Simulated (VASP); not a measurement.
# Be (P4/mmm) in VASP: further runs

Runs on Be. Level: PBE. Tasks: single point, relaxation of cell and atoms.

Everything below comes from runs of VASP 6.6.1. Logs are shortened: lines on timing, memory, paths and dates and some standing lists are left out, and cuts for length are marked.

**1. The cell of the first run**

Symmetry: P4/mmm, No. 123, tetragonal system. Conventional cell: a = 2.026 Å, b = 2.026 Å, c = 2.612 Å, α = 90.00°, β = 90.00°, γ = 90.00°. Within 2.7 Å of Be (site symmetry 4/mmm) lie 6 Be at 2.03 to 2.61 Å.

The cell was generated, and may not be a known phase.

**2. Single point, PBE**

INCAR

```
ALGO     = Fast           # electronic algorithm
EDIFF    = 1E-6           # SCF threshold, eV
ENCUT    = 520            # plane-wave cutoff, eV
GGA      = PE             # functional
ISIF     = 2              # what is computed and relaxed
ISMEAR   = 0              # smearing method
LASPH    = T              # aspherical terms in the spheres
LCHARG   = F              # write CHGCAR
LREAL    = F              # projectors in reciprocal space
LWAVE    = F              # write WAVECAR
NBANDS   = 7              # bands
NELM     = 100            # most SCF steps
PREC     = Accurate       # precision mode
SIGMA    = 0.1            # smearing width, eV
```

KPOINTS

```
k-points
0
Gamma
  10 10 8
```

POSCAR

```
Be
1.0
    2.0258398565      0.0000000000      0.0000000000
    0.0000000000      2.0258398565      0.0000000000
    0.0000000000      0.0000000000      2.6124582519
Be
1
Direct
    0.0000000000      0.0000000000      0.0000000000
```

Potentials or basis: VASP PAW PBE potentials, release 64 (Be).

Launch:

```sh
$ cat potpaw_PBE.64/Be/POTCAR > POTCAR
$ mpirun -np 1 vasp_std > vasp.out
```

OUTCAR:

```text
EDIFF = 1E-6
   ENCUT = 520
   GGA = PE
   ISIF = 2
   ISMEAR = 0
   LASPH = T
   LREAL = F
   NELM = 100
   PREC = Accurate

 ion  position               nearest neighbor table
   1  0.000  0.000  0.000-

  LATTYP: Found a simple tetragonal cell.
 ALAT       =     2.0258398565
 C/A-ratio  =     1.2895679999

  Lattice vectors:

 A1 = (   2.0258398565,   0.0000000000,   0.0000000000)
 A2 = (   0.0000000000,   2.0258398565,   0.0000000000)
 A3 = (   0.0000000000,   0.0000000000,   2.6124582519)

Analysis of symmetry for initial positions (statically):
=====================================================================
 Subroutine PRICEL returns:
 Original cell was already a primitive cell.

 Routine SETGRP: Setting up the symmetry group for a
 simple tetragonal supercell.

 Subroutine GETGRP returns: Found 16 space group operations
 (whereof 16 operations were pure point group operations)
 out of a pool of 16 trial point group operations.

The static configuration has the point symmetry D_4h.

Analysis of symmetry for dynamics (positions and initial velocities):
=====================================================================
 Subroutine PRICEL returns:
 Original cell was already a primitive cell.

 Routine SETGRP: Setting up the symmetry group for a
 simple tetragonal supercell.

 Subroutine GETGRP returns: Found 16 space group operations
 (whereof 16 operations were pure point group operations)
 out of a pool of 16 trial point group operations.

The dynamic configuration has the point symmetry D_4h.

 Subroutine INISYM returns: Found 16 space group operations
 (whereof 16 operations are pure point group operations),
 and found     1 'primitive' translations

----------------------------------------------------------------------------------------

                                     Primitive cell

  volume of cell :      10.7216

  direct lattice vectors                    reciprocal lattice vectors
     2.025839857  0.000000000  0.000000000     0.493622434  0.000000000  0.000000000
     0.000000000  2.025839857  0.000000000     0.000000000  0.493622434  0.000000000
     0.000000000  0.000000000  2.612458252     0.000000000  0.000000000  0.382781237

  length of vectors
     2.025839857  2.025839857  2.612458252     0.493622434  0.493622434  0.382781237

  position of ions in fractional coordinates (direct lattice)
     0.000000000  0.000000000  0.000000000

  ion indices of the primitive-cell ions
   primitive index   ion index
                 1           1

----------------------------------------------------------------------------------------

 KPOINTS: k-points

Automatic generation of k-mesh.
 Grid dimensions read from file:
 generate k-points for:   10   10    8

 Generating k-lattice:

  Cartesian coordinates                     Fractional coordinates (reciprocal lattice)
     0.049362243  0.000000000  0.000000000     0.100000000  0.000000000  0.000000000
     0.000000000  0.049362243  0.000000000     0.000000000  0.100000000  0.000000000
     0.000000000  0.000000000  0.047847655     0.000000000  0.000000000  0.125000000

  Length of vectors
     0.049362243  0.049362243  0.047847655

  Shift w.r.t. Gamma in fractional coordinates (k-lattice)
     0.000000000  0.000000000  0.000000000

 Subroutine IBZKPT returns following result:
 ===========================================

 Found    105 irreducible k-points:

 Following reciprocal coordinates:
            Coordinates               Weight
  0.000000  0.000000  0.000000      1.000000
  0.100000  0.000000  0.000000      4.000000
  0.200000  0.000000  0.000000      4.000000
  0.300000  0.000000  0.000000      4.000000
  0.400000  0.000000  0.000000      4.000000
  0.500000  0.000000  0.000000      2.000000
[... 16 lines left out ...]
  0.100000  0.000000  0.125000      8.000000
  0.200000  0.000000  0.125000      8.000000
 [... further k-points ...]
   k-points           NKPTS =    105   k-points in BZ     NKDIM =    105   number of bands    NBANDS=      7
   number of dos      NEDOS =    301   number of ions     NIONS =      1
   total plane-waves  NPLWV =   5120
   dimension x,y,z NGX =    16 NGY =   16 NGZ =   20
   dimension x,y,z NGXF=    32 NGYF=   32 NGZF=   40
   ions per type =               1
   NGX,Y,Z   is equivalent  to a cutoff of  13.13, 13.13, 12.73 a.u.
   NGXF,Y,Z  is equivalent  to a cutoff of  26.26, 26.26, 25.45 a.u.
 SYSTEM =  unknown system
   PREC   = accura    normal or accurate (medium, high low for compatibility)
   ISTART =      0    job   : 0-new  1-cont  2-samecut
   ICHARG =      2    charge: 1-file 2-atom 10-const
   ISPIN  =      1    spin polarized calculation?
   LNONCOLLINEAR =      F non collinear calculations
   LSORBIT =      F    spin-orbit coupling
   LASPH  =      T    aspherical Exc in radial PAW
   ENCUT  =  520.0 eV  38.22 Ry    6.18 a.u.   3.77  3.77  4.86*2*pi/ulx,y,z
   NELM   =    100;   NELMIN=  2; NELMDL= -5     # of ELM steps
   EDIFF  = 0.1E-05   stopping-criterion for ELM
   LREAL  =      F    real-space projection
   EDIFFG = 0.1E-04   stopping-criterion for IOM
   NSW    =      0    number of steps for IOM
   IBRION =     -1    ionic relax: 0-MD 1-quasi-New 2-CG
   NFREE  =      0    steps in history (QN), initial steepest desc. (CG)
   ISIF   =      2    stress and relaxation
   ISYM   =      2    0-nonsym 1-usesym 2-fastsym
   POTIM  = 0.5000    time-step for ionic-motion
   TEBEG  =    0.0;   TEEND  =   0.0 temperature during run
   PSTRESS=    0.0 pullay stress
   NELECT =       2.0000    total number of electrons
   NUPDOWN=      -1.0000    fix difference up-down
   EMIN   =  10.00;   EMAX   =-10.00  energy-range for DOS
   EFERMI =   0.00;   METHOD = LEGACY
   ISMEAR =     0;   SIGMA  =   0.10  broadening in eV -4-tet -1-fermi 0-gaus
   EFERMI_NEDOS =   21; number of points for ismear=-14 and -15
   IALGO  =     68    algorithm
   IMIX   =      4    mixing-type and parameters
     AMIX     =   0.40;   BMIX     =  1.00
     AMIX_MAG =   1.60;   BMIX_MAG =  1.00
  volume/ion in A,a.u.               =      10.72        72.35
  Fermi-wavevector in a.u.,A,eV,Ry     =   0.935402  1.767654 11.904784  0.874977
  Thomas-Fermi vector in A             =   2.062306
   LORBIT       =      0    0 simple, 1 ext, 2 COOP (PROOUT), +10 PAW based schemes
   GGA     = PE    functional components
   LHFCALC =     F    Hartree Fock is set to
   AEXX    =    0.0000 exact exchange contribution
   IVDW    =     0    specifies the selected vdW correction
   LEPSILON=     F    determine dielectric tensor
   LRPA    =     F    only Hartree local field effects (RPA)
 non-spin polarized calculation
 RMM-DIIS sequential band-by-band and
 Gauss-broadening in eV      SIGMA  =   0.10
  energy-cutoff  :      520.00
  volume of cell :       10.72
 maximum number of plane-waves:       302
 NGX is ok and might be reduce to    16

 number of electron       2.0000000 magnetization

 Free energy of the ion-electron system (eV)
  ---------------------------------------------------
  ext. energy  EPLUGINS =         0.00000000
  ---------------------------------------------------
  free energy    TOTEN  =        -2.83178168 eV

  energy without entropy =       -2.83048314  energy(sigma->0) =       -2.83113241

 E-fermi :   4.2556     XC(G=0):  -9.5233

 val. band max:        4.2393665164   @ k =   0.5000   0.2000   0.5000
 cond. band min:       4.2959946445   @ k =   0.2000   0.2000   0.3750
 fundamental gap:      0.0566281281
 Fermi energy:         4.2556020782

 k-point     1 :       0.0000    0.0000    0.0000
  band No.  band energies     occupation
      1      -4.9474      2.00000
      2      10.6148      0.00000
      3      17.1203      0.00000
      4      21.7364      0.00000
      5      21.7364      0.00000
      6      27.8120      0.00000
      7      35.1416      0.00000

 k-point     2 :       0.1000    0.0000    0.0000
  band No.  band energies     occupation
      1      -4.6692      2.00000
      2      10.9416      0.00000
      3      16.5276      0.00000
      4      19.7626      0.00000
      5      22.0241      0.00000
      6      30.5987      0.00000
      7      34.9536      0.00000

 k-point     3 :       0.2000    0.0000    0.0000
  band No.  band energies     occupation
      1      -3.8430      2.00000
      2      11.9037      0.00000
      3      13.3322      0.00000
      4      19.4706      0.00000
      5      22.8560      0.00000
      6      32.1002      0.00000
      7      35.0132      0.00000

 k-point     4 :       0.3000    0.0000    0.0000
  band No.  band energies     occupation
      1      -2.5053      2.00000
      2       9.5066      0.00000
      3      13.4219      0.00000
      4      20.6118      0.00000
      5      24.1079      0.00000
      6      30.0800      0.00000
      7      30.1183      0.00000

 k-point     5 :       0.4000    0.0000    0.0000
  band No.  band energies     occupation
      1      -0.7983      2.00000
      2       6.2190      0.00000
      3      15.2130      0.00000
      4      22.2287      0.00000
      5      25.4371      0.00000
      6      26.1967      0.00000
      7      27.7490      0.00000
[... 161 lines left out ...]
 k-point    22 :       0.0000    0.0000    0.1250
  band No.  band energies     occupation
      1      -4.6688      2.00000
      2       8.4301      0.00000
      3      19.8853      0.00000
      4      21.9100      0.00000
      5      21.9100      0.00000
      6      28.0930      0.00000
      7      34.7934      0.00000

 k-point    23 :       0.1000    0.0000    0.1250
  band No.  band energies     occupation
      1      -4.3900      2.00000
      2       8.7071      0.00000
      3      18.3146      0.00000
      4      20.9784      0.00000
      5      22.1961      0.00000
      6      30.8338      0.00000
      7      33.9552      0.00000

 k-point    24 :       0.2000    0.0000    0.1250
  band No.  band energies     occupation
      1      -3.5631      2.00000
      2       9.4155      0.00000
      3      14.4440      0.00000
      4      21.5346      0.00000
      5      23.0227      0.00000
      6      30.2280      0.00000
      7      34.5086      0.00000

 [... further k-points ...]

------------------------ aborting loop because EDIFF is reached ----------------------------------------

  FORCE on cell =-STRESS in cart. coord.  units (eV):
  Direction    XX          YY          ZZ          XY          YZ          ZX
  --------------------------------------------------------------------------------------
  -------------------------------------------------------------------------------------
  Total        0.0046192      0.0046192      0.0240145      0.0000000      0.0000000     -0.0000000
  in kB        0.6902714      0.6902714      3.5886022      0.0000000      0.0000000     -0.0000000
  external PRESSURE =       1.6563817 kB  Pullay stress =       0.0000000 kB

 VOLUME and BASIS-vectors are now :
 -----------------------------------------------------------------------------
  energy-cutoff  :      520.00
  volume of cell :       10.72
      direct lattice vectors                 reciprocal lattice vectors
     2.025839857  0.000000000  0.000000000     0.493622434  0.000000000  0.000000000
     0.000000000  2.025839857  0.000000000     0.000000000  0.493622434  0.000000000
     0.000000000  0.000000000  2.612458252     0.000000000  0.000000000  0.382781237

 POSITION                                       TOTAL-FORCE (eV/Angst)
 -----------------------------------------------------------------------------------
      0.00000      0.00000      0.00000         0.000000      0.000000      0.000000
 -----------------------------------------------------------------------------------
    total drift:                                0.000000      0.000000     -0.000000

  FREE ENERGIE OF THE ION-ELECTRON SYSTEM (eV)
  ---------------------------------------------------
  free  energy   TOTEN  =        -2.8317816755 eV

  energy  without entropy=       -2.8304831354  energy(sigma->0) =       -2.83113241
```

Run time: 3.6 s. Hardware: 1 thread of AMD EPYC 7R13 (Zen 3), shared host; peak memory 0.08 GiB.

Results:

```yaml
Free_energy: -2.8318 eV
Pressure: 0.2 GPa
Band_gap_on_the_k_mesh: zero (bands 1 and 2 overlap by 9.06 eV)
```

Levels at points of the mesh, in eV from the Fermi level:
```tsv
k point	band 1	band 2	band 3	band 4	band 5	band 6
(0.00, 0.00, 0.00)	-9.20	6.36	12.86	17.48	17.48	23.56
(0.50, 0.00, 0.00)	-3.88	0.26	11.97	19.14	20.22	21.83
(0.50, 0.50, 0.00)	2.50	2.50	8.63	10.81	16.75	26.74
(0.00, 0.00, 0.50)	-4.92	-4.53	18.88	18.88	26.36	26.84
(0.50, 0.00, 0.50)	-1.33	2.21	5.78	6.51	22.81	34.06
(0.50, 0.50, 0.50)	4.53	4.53	8.63	12.18	14.62	14.62
```

**3. Single point, PBE**

This run uses another cell than the first one, of 10.83 Å³/atom.

INCAR

```
SYSTEM = Be
ALGO = Fast
EDIFF = 1E-7
ENCUT = 520
GGA = PE
ISIF = 2
ISMEAR = 0
LASPH = .TRUE.
LCHARG = .FALSE.
LREAL = .FALSE.
LWAVE = .FALSE.
NBANDS = 7
NELM = 60
PREC = Accurate
SIGMA = 0.1
```

KPOINTS

```
k-points
0
G
  26 26 22
  0 0 0
```

POSCAR

```
Be
1.0
    2.0221672259      0.0000000000      0.0000000000
    0.0000000000      2.0221672259      0.0000000000
    0.0000000000      0.0000000000      2.6495220670
Be
1
Direct
    0.0000000000      0.0000000000      0.0000000000
```

Potentials or basis: VASP PAW PBE potentials, release 64 (Be).

Launch:

```sh
$ cat potpaw_PBE.64/Be/POTCAR > POTCAR
$ mpirun -np 1 vasp_std > vasp.out
```

It took 36 s on 1 thread of AMD EPYC 7R13 (Zen 3), shared host; peak memory 0.16 GiB.

It converged, with:

```
Free energy            : -2.8325 eV
Pressure               : 0.1 GPa
Band gap on the k mesh : zero (bands 1 and 2 overlap by 9.15 eV)
```

Levels at points of the mesh, in eV from the Fermi level:
| k point | band 1 | band 2 | band 3 | band 4 | band 5 |
| --- | --- | --- | --- | --- | --- |
| (0.00, 0.00, 0.00) | -9.13 | 5.97 | 12.43 | 17.62 | 17.62 |
| (0.50, 0.00, 0.00) | -3.82 | 0.38 | 11.68 | 18.75 | 19.76 |
| (0.50, 0.50, 0.00) | 2.59 | 2.59 | 8.74 | 10.99 | 16.53 |
| (0.00, 0.00, 0.50) | -4.87 | -4.67 | 18.91 | 18.91 | 26.36 |
| (0.50, 0.00, 0.50) | -1.42 | 2.33 | 5.67 | 6.54 | 22.88 |
| (0.50, 0.50, 0.50) | 4.48 | 4.48 | 8.82 | 12.11 | 14.71 |

**4. Relaxation of cell and atoms, PBE**

INCAR

```
SYSTEM = Be
PREC = Accurate
ENCUT = 600
EDIFF = 1E-6
ISMEAR = 0
SIGMA = 0.1
LREAL = .FALSE.
LASPH = .TRUE.
NELM = 100
ALGO = Normal
ISIF = 3
LWAVE = .FALSE.
LCHARG = .FALSE.
GGA = PE
IBRION = 2
NSW = 100
EDIFFG = -0.01
```

KPOINTS

```
Automatic mesh
0
G
  26 26 22
  0 0 0
```

POSCAR

```
Be
1.0
    2.0258398565      0.0000000000      0.0000000000
    0.0000000000      2.0258398565      0.0000000000
    0.0000000000      0.0000000000      2.6124582519
Be
1
Direct
    0.0000000000      0.0000000000      0.0000000000
```

Launch:

```sh
$ cat potpaw_PBE.64/Be/POTCAR > POTCAR
$ mpirun -np 1 vasp_std > vasp.out
```

Run time: 69 s. Hardware: 1 thread of AMD EPYC 7R13 (Zen 3), shared host; peak memory 0.16 GiB.

It converged, with:

| Item | Value |
| --- | --- |
| Free energy | -2.8325 eV |
| Relaxed volume | 10.84 Å³/atom |
| Relaxed cell | a = 2.023 Å, b = 2.023 Å, c = 2.649 Å, α = 90.00°, β = 90.00°, γ = 90.00° |
| Space group after relaxing (to 0.1 Å) | P4/mmm (No. 123) |
| Energy gained by relaxing | 0.8 meV/atom |
| Ionic steps | 5 |
| Pressure after relaxing | 0.0 GPa |
| Band gap on the k mesh | zero (bands 1 and 2 overlap by 9.15 eV) |

Stress tensor (GPa, compression positive):
```
-0.06  0.00  0.00
 0.00 -0.06  0.00
 0.00  0.00  0.05
```

Step by step:
```
step  energy change (eV)  largest force (eV/Å)  pressure (GPa)  volume (Å³)
   1              0.0000                0.0000            0.10        10.72
   2             -0.0005                0.0000            0.34        10.73
   3             -0.0006                0.0000            0.56        10.74
   4             -0.0007                0.0000            0.15        10.81
   5             -0.0008                0.0000           -0.02        10.84
```

Final structure:
```xyz
1
Lattice="2.0232 0.0000 0.0000 0.0000 2.0232 0.0000 0.0000 0.0000 2.6495" Properties=species:S:1:pos:R:3 pbc="T T T"
Be    0.0000    0.0000    0.0000
```

Levels at points of the mesh, in eV from the Fermi level:
```
           k point  band 1  band 2  band 3  band 4  band 5
(0.00, 0.00, 0.00)   -9.13    5.98   12.43   17.60   17.60
(0.50, 0.00, 0.00)   -3.81    0.37   11.67   18.75   19.76
(0.50, 0.50, 0.00)    2.58    2.58    8.73   10.97   16.52
(0.00, 0.00, 0.50)   -4.86   -4.67   18.89   18.89   26.33
(0.50, 0.00, 0.50)   -1.42    2.32    5.66    6.54   22.85
(0.50, 0.50, 0.50)    4.48    4.48    8.80   12.10   14.70
```

**5. The runs side by side**

| task | cell | k mesh | cutoff (eV) | gap on the mesh (eV) | pressure (GPa) |
| --- | --- | --- | --- | --- | --- |
| single point | a = 2.026, b = 2.026, c = 2.612 Å, 1 atom | 10 × 10 × 8 | 520 | none | 0.2 |
| single point | a = 2.022, b = 2.022, c = 2.650 Å, 1 atom | 26 × 26 × 22 | 520 | none | 0.1 |
| relaxation of cell and atoms | relaxed from a = 2.026, b = 2.026, c = 2.612 Å, 1 atom | 26 × 26 × 22 | 600 | none | 0.0 |

Alike in all rows: level PBE; potentials or basis VASP PAW PBE potentials, release 64 (Be); no spin polarisation; smearing gaussian 0.1 eV.

Absolute energies hang on the potentials; compare differences alone.

The gap in the log of VASP goes by the Fermi energy; the results here count the filled bands.